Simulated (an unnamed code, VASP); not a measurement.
One calculation of InAs, two programs

The input INCAR:

```
PREC     = Accurate       # precision mode
ENCUT    = 600            # plane-wave cutoff, eV
EDIFF    = 1E-6           # SCF threshold, eV
ISMEAR   = 0              # smearing method
SIGMA    = 0.1            # smearing width, eV
LREAL    = F              # projectors in reciprocal space
LASPH    = T              # aspherical terms in the spheres
NELM     = 60             # most SCF steps
ALGO     = Normal         # electronic algorithm
ISIF     = 3              # what is computed and relaxed
LWAVE    = F              # write WAVECAR
LCHARG   = F              # write CHGCAR
GGA      = PE             # functional
IBRION   = 2              # ionic algorithm
NSW      = 100            # ionic steps
EDIFFG   = -0.01          # ionic threshold
```

Contents of KPOINTS:

```
regular mesh
0
Gamma
  18 18 16
```

The input POSCAR:

```
InAs
1.0
    4.0130184962      0.0000000000      0.0000000000
   -2.0065092481      3.4753759635      0.0000000000
    0.0000000000      0.0000000000      3.5428794015
In As
1 1
Direct
    0.0000000000      0.0000000000      0.0000000000
    0.6666666667      0.3333333333      0.5000000000
```

Input for the unnamed code:

```yaml
crystal:
  lattice:
    - [4.0130184962, 0.0, 0.0]
    - [-2.0065092481, 3.4753759635, 0.0]
    - [0.0, 0.0, 3.5428794015]
  atoms:
    - { symbol: In, position: [0.0, 0.0, 0.0] }
    - { symbol: As, position: [0.6666666667, 0.3333333333, 0.5] }
basis:
  ecutwfc: 420
kpoints:
  mp_grid: { grid: [18, 18, 16] }
hamiltonian:
  xc: pbe
scf:
  occupations: { method: gaussian, width: 0.1 }
output:
  forces: true
  stress: true
  eigenvalues: true
relax:
  adjacent_minimum: "off"
  f_tol: 0.01
  max_steps: 80
  cell: { stress_tol: 0.05 }
```

Change from the starting cell: the structure that the rattled cell fell into.

Alike in both runs: task relaxation of cell and atoms; functional PBE; k mesh 18 × 18 × 16; occupations gaussian, width 0.1 eV; no spin polarisation.

```csv
,VASP,unnamed code
version,VASP 6.6.1,unnamed code
potentials or method,"VASP PAW PBE potentials, release 64 (In_d, As)","scalar-relativistic, plane waves, PAW"
plane-wave cutoff (eV),600,420
valence electrons in the cell,18,28
```

```csv
,VASP,unnamed code,unnamed code less VASP
"gap on the k mesh at the Fermi level, each at its own relaxed structure (eV)",none,none,-
relaxed volume (Å³/atom),24.78,24.75,-0.033
relaxed length of the cell vector where the two differ most in proportion (Å),3.547,3.544,-0.0027
```

A gap of «none» marks a metal or a gap that the smearing closes. VASP's potentials hold 18 valence electrons a cell and the unnamed code's 28, so a difference there can come from the potentials and not from the codes.

Cost of the runs:

|  | unnamed code | VASP |
| --- | --- | --- |
| wall time | 105 s | not given |
| run on | 1 thread | 1 core |
| processor | Arm Neoverse V1 | Intel Xeon 8259CL |
| launch command | `dft run input.yaml --threads 1 --pin off --max-ram 2560MiB --backend cpu --events-out ev --progress --plain --runs-dir out` | `mpirun -np 1 vasp_std > vasp.out` |

Each time is that of a single run on a shared host, so it is rough. The unnamed code's time covers its whole relaxation, of 4 steps. The unnamed code was a development build.
